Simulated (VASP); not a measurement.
# CdTe (F-43m) in VASP: single point with PBE

Aim: the single point of CdTe with PBE.

Everything below comes from runs of VASP 6.6.1. Logs are shortened: lines on timing, memory, paths and dates and some standing lists are left out, and cuts for length are marked.

## (1) The cell of the first run

Symmetry: F-43m, No. 216, cubic system. The conventional cell has a = 6.442 Å, b = 6.442 Å, c = 6.442 Å, α = 90.00°, β = 90.00°, γ = 90.00°. Within 3.7 Å of Cd (site symmetry -43m) lie 4 Te at 2.79 Å. Te (site symmetry -43m) has 4 Cd at 2.79 Å within 3.7 Å.

## (2) Single point, PBE, non-collinear spin, zero start, spin-orbit coupling

The input, INCAR:

```
  PREC = Accurate
  ENCUT = 520
  EDIFF = 1E-6
  ISMEAR = 0
  SIGMA = 0.03
  LREAL = False
  LASPH = True
  NELM = 150
  ALGO = Normal
  ISIF = 2
  LWAVE = False
  LCHARG = True
  MAGMOM = 0 0 0 0 0 0
  LORBIT = 11
  LSORBIT = True
  GGA_COMPAT = False
  LORBMOM = True
  GGA = PE
  LVHAR = True
  NBANDS = 30
```

The input, KPOINTS:

```
Automatic mesh
0
Gamma
  9 9 9
```

The input, POSCAR:

```
CdTe
1.0
    0.0000000000      3.2210570000      3.2210570000
    3.2210570000      0.0000000000      3.2210570000
    3.2210570000      3.2210570000      0.0000000000
Cd Te
1 1
Direct
    0.0000000000      0.0000000000      0.0000000000
    0.2500000000      0.2500000000      0.2500000000
```

Potentials or basis: VASP PAW PBE potentials, release 64 (Cd, Te).

On the command line:

```console
> cat potpaw_PBE.64/Cd/POTCAR potpaw_PBE.64/Te/POTCAR > POTCAR
> mpirun -np 1 vasp_ncl > vasp.out
```

OUTCAR:

```text
PREC = Accurate
   ENCUT = 520
   EDIFF = 1E-6
   ISMEAR = 0
   LREAL = False
   LASPH = True
   NELM = 150
   ISIF = 2
   LORBIT = 11
   LSORBIT = True
   GGA = PE

 ion  position               nearest neighbor table
   1  0.000  0.000  0.000-   2 2.79   2 2.79   2 2.79   2 2.79
   2  0.250  0.250  0.250-   1 2.79   1 2.79   1 2.79   1 2.79

  LATTYP: Found a face centered cubic cell.
 ALAT       =     6.4421140000

  Lattice vectors:

 A1 = (   0.0000000000,   3.2210570000,   3.2210570000)
 A2 = (   3.2210570000,   0.0000000000,   3.2210570000)
 A3 = (   3.2210570000,   3.2210570000,   0.0000000000)

Analysis of symmetry for initial positions (statically):
=====================================================================
 Subroutine PRICEL returns:
 Original cell was already a primitive cell.

 Routine SETGRP: Setting up the symmetry group for a
 face centered cubic supercell.

 Subroutine GETGRP returns: Found 24 space group operations
 (whereof 24 operations were pure point group operations)
 out of a pool of 48 trial point group operations.

The static configuration has the point symmetry T_d .

Analysis of symmetry for dynamics (positions and initial velocities):
=====================================================================
 Subroutine PRICEL returns:
 Original cell was already a primitive cell.

 Routine SETGRP: Setting up the symmetry group for a
 face centered cubic supercell.

 Subroutine GETGRP returns: Found 24 space group operations
 (whereof 24 operations were pure point group operations)
 out of a pool of 48 trial point group operations.

The dynamic configuration has the point symmetry T_d .

Analysis of structural, dynamic, and magnetic symmetry:
=====================================================================
 Subroutine PRICEL returns:
 Original cell was already a primitive cell.

 Routine SETGRP: Setting up the symmetry group for a
 face centered cubic supercell.

 Subroutine GETGRP returns: Found 24 space group operations
 (whereof 24 operations were pure point group operations)
 out of a pool of 48 trial point group operations.

The overall configuration has the point symmetry T_d .

 Subroutine INISYM returns: Found 24 space group operations
 (whereof 24 operations are pure point group operations),
 and found     1 'primitive' translations

----------------------------------------------------------------------------------------

                                     Primitive cell

  volume of cell :      66.8383

  direct lattice vectors                    reciprocal lattice vectors
     0.000000000  3.221057000  3.221057000    -0.155228548  0.155228548  0.155228548
     3.221057000  0.000000000  3.221057000     0.155228548 -0.155228548  0.155228548
     3.221057000  3.221057000  0.000000000     0.155228548  0.155228548 -0.155228548

  length of vectors
     4.555262495  4.555262495  4.555262495     0.268863731  0.268863731  0.268863731

  position of ions in fractional coordinates (direct lattice)
     0.000000000  0.000000000  0.000000000
     0.250000000  0.250000000  0.250000000

  ion indices of the primitive-cell ions
   primitive index   ion index
                 1           1
                 2           2

----------------------------------------------------------------------------------------

 KPOINTS: Automatic mesh

Automatic generation of k-mesh.
 Grid dimensions read from file:
 generate k-points for:    9    9    9

 Generating k-lattice:

  Cartesian coordinates                     Fractional coordinates (reciprocal lattice)
    -0.017247616  0.017247616  0.017247616     0.111111111  0.000000000  0.000000000
[... 94 lines left out ...]
 NGX is ok and might be reduce to    36

 number of electron      17.9999994 magnetization       0.0000000     -0.0000000      0.0000000

 number of electron      17.9999994 magnetization       0.0000000      0.0000000      0.0000000

 number of electron      17.9999994 magnetization      -0.0000000      0.0000000     -0.0000000

 Free energy of the ion-electron system (eV)
  ---------------------------------------------------
  ext. energy  EPLUGINS =         0.00000000
  ---------------------------------------------------
  free energy    TOTEN  =        -4.87805437 eV

  energy without entropy =       -4.87805437  energy(sigma->0) =       -4.87805437

 E-fermi :   2.9208     XC(G=0):  -8.6656

 val. band max:        2.7851067700   @ k =   0.0000   0.0000   0.0000
 cond. band min:       3.3417575684   @ k =   0.0000   0.0000   0.0000
 fundamental gap:      0.5566507983
 Fermi energy:         2.9208486211

 k-point     1 :       0.0000    0.0000    0.0000
  band No.  band energies     occupation
      1      -8.7593      1.00000
      2      -8.7593      1.00000
      3      -6.1447      1.00000
      4      -6.1447      1.00000
      5      -6.1447      1.00000
      6      -6.1447      1.00000
[... 781 lines left out ...]
     29      12.3236      0.00000
     30      12.3236      0.00000

 [... further k-points ...]

------------------------ aborting loop because EDIFF is reached ----------------------------------------

  FORCE on cell =-STRESS in cart. coord.  units (eV):
  Direction    XX          YY          ZZ          XY          YZ          ZX
  --------------------------------------------------------------------------------------
  -------------------------------------------------------------------------------------
  Total        1.5147605      1.5147605      1.5147605     -0.0000000      0.0000000     -0.0000000
  in kB       36.3102568     36.3102568     36.3102568     -0.0000000      0.0000000     -0.0000000
  external PRESSURE =      36.3102568 kB  Pullay stress =       0.0000000 kB

 VOLUME and BASIS-vectors are now :
 -----------------------------------------------------------------------------
  energy-cutoff  :      520.00
  volume of cell :       66.84
      direct lattice vectors                 reciprocal lattice vectors
     0.000000000  3.221057000  3.221057000    -0.155228548  0.155228548  0.155228548
     3.221057000  0.000000000  3.221057000     0.155228548 -0.155228548  0.155228548
     3.221057000  3.221057000  0.000000000     0.155228548  0.155228548 -0.155228548

 POSITION                                       TOTAL-FORCE (eV/Angst)
 -----------------------------------------------------------------------------------
      0.00000      0.00000      0.00000        -0.000000     -0.000000     -0.000000
      1.61053      1.61053      1.61053         0.000000      0.000000      0.000000
 -----------------------------------------------------------------------------------
    total drift:                                0.000000      0.000000      0.000000

  FREE ENERGIE OF THE ION-ELECTRON SYSTEM (eV)
  ---------------------------------------------------
  free  energy   TOTEN  =        -4.8780543708 eV

  energy  without entropy=       -4.8780543708  energy(sigma->0) =       -4.87805437

 orbital moment (x)

 # of ion     p       d       tot
 ----------------------------------------
  1         0.000   0.000   0.000
  2         0.000  -0.000   0.000
 ----------------------------------------
            0.000   0.000   0.000

 orbital moment (y)

 # of ion     p       d       tot
 ----------------------------------------
  1        -0.000  -0.000  -0.000
  2         0.000   0.000   0.000
 ----------------------------------------
            0.000  -0.000  -0.000

 orbital moment (z)

 # of ion     p       d       tot
 ----------------------------------------
  1         0.000  -0.000  -0.000
  2         0.000   0.000   0.000
 ----------------------------------------
            0.000  -0.000  -0.000

 Spin-Orbit-Coupling matrix elements

 Ion:    1  E_soc:     -0.0615604
 l=   1
     0.0000000    -0.0032751    -0.0032751
    -0.0032751     0.0000000    -0.0032751
    -0.0032751    -0.0032751     0.0000000
 l=   2
     0.0000000    -0.0014030     0.0000000    -0.0014030    -0.0055820
    -0.0014030     0.0000000    -0.0041865    -0.0014030    -0.0013955
     0.0000000    -0.0041865     0.0000000    -0.0041865     0.0000000
    -0.0014030    -0.0014030    -0.0041865     0.0000000    -0.0013955
    -0.0055820    -0.0013955     0.0000000    -0.0013955     0.0000000
 l=   3
     0.0000000     0.0000000     0.0000000     0.0000000     0.0000000     0.0000000     0.0000000
     0.0000000     0.0000000     0.0000000     0.0000000     0.0000000     0.0000000     0.0000000
     0.0000000     0.0000000     0.0000000     0.0000000     0.0000000     0.0000000     0.0000000
     0.0000000     0.0000000     0.0000000     0.0000000     0.0000000     0.0000000     0.0000000
     0.0000000     0.0000000     0.0000000     0.0000000     0.0000000     0.0000000     0.0000000
     0.0000000     0.0000000     0.0000000     0.0000000     0.0000000     0.0000000     0.0000000
     0.0000000     0.0000000     0.0000000     0.0000000     0.0000000     0.0000000     0.0000000

 Ion:    2  E_soc:     -0.1932360
 l=   1
     0.0000000    -0.0321276    -0.0321276
    -0.0321276     0.0000000    -0.0321276
    -0.0321276    -0.0321276     0.0000000
 l=   2
     0.0000000    -0.0000311     0.0000000    -0.0000311    -0.0000473
    -0.0000311     0.0000000    -0.0000355    -0.0000311    -0.0000118
     0.0000000    -0.0000355     0.0000000    -0.0000355     0.0000000
    -0.0000311    -0.0000311    -0.0000355     0.0000000    -0.0000118
    -0.0000473    -0.0000118     0.0000000    -0.0000118     0.0000000
 l=   3
     0.0000000     0.0000000     0.0000000     0.0000000     0.0000000     0.0000000     0.0000000
     0.0000000     0.0000000     0.0000000     0.0000000     0.0000000     0.0000000     0.0000000
     0.0000000     0.0000000     0.0000000     0.0000000     0.0000000     0.0000000     0.0000000
     0.0000000     0.0000000     0.0000000     0.0000000     0.0000000     0.0000000     0.0000000
     0.0000000     0.0000000     0.0000000     0.0000000     0.0000000     0.0000000     0.0000000
     0.0000000     0.0000000     0.0000000     0.0000000     0.0000000     0.0000000     0.0000000
     0.0000000     0.0000000     0.0000000     0.0000000     0.0000000     0.0000000     0.0000000

 total charge

# of ion       s       p       d       tot
------------------------------------------
    1        0.475   0.329   9.530  10.334
    2        1.350   2.070   0.023   3.443
--------------------------------------------------
tot          1.826   2.399   9.553  13.777

 magnetization (x)

# of ion       s       p       d       tot
------------------------------------------
    1        0.000  -0.000   0.000   0.000
    2        0.000   0.000   0.000   0.000
--------------------------------------------------
tot          0.000  -0.000   0.000   0.000

 magnetization (y)

# of ion       s       p       d       tot
------------------------------------------
    1       -0.000   0.000   0.000  -0.000
    2        0.000   0.000   0.000   0.000
--------------------------------------------------
tot         -0.000   0.000   0.000  -0.000

 magnetization (z)

# of ion       s       p       d       tot
------------------------------------------
    1        0.000  -0.000  -0.000   0.000
    2       -0.000   0.000   0.000  -0.000
--------------------------------------------------
tot          0.000  -0.000   0.000   0.000
```

Wall time 2.5 min (1 thread of Intel Xeon Platinum 8488C (Sapphire Rapids), shared host); peak memory 0.47 GiB.

Results:

| Property | Result |
| --- | --- |
| Free energy | -4.8781 eV |
| Pressure | 3.6 GPa |
| Net moment | 0.00 μB per cell |
| Valence electrons inside the program's atomic spheres | Cd 10.33; Te 3.44 |

Moments on the atoms (μB; x, y, z):
```
Cd  0.00 0.00 0.00
Te  0.00 0.00 0.00
```

Caveat: the cell stands under pressure.
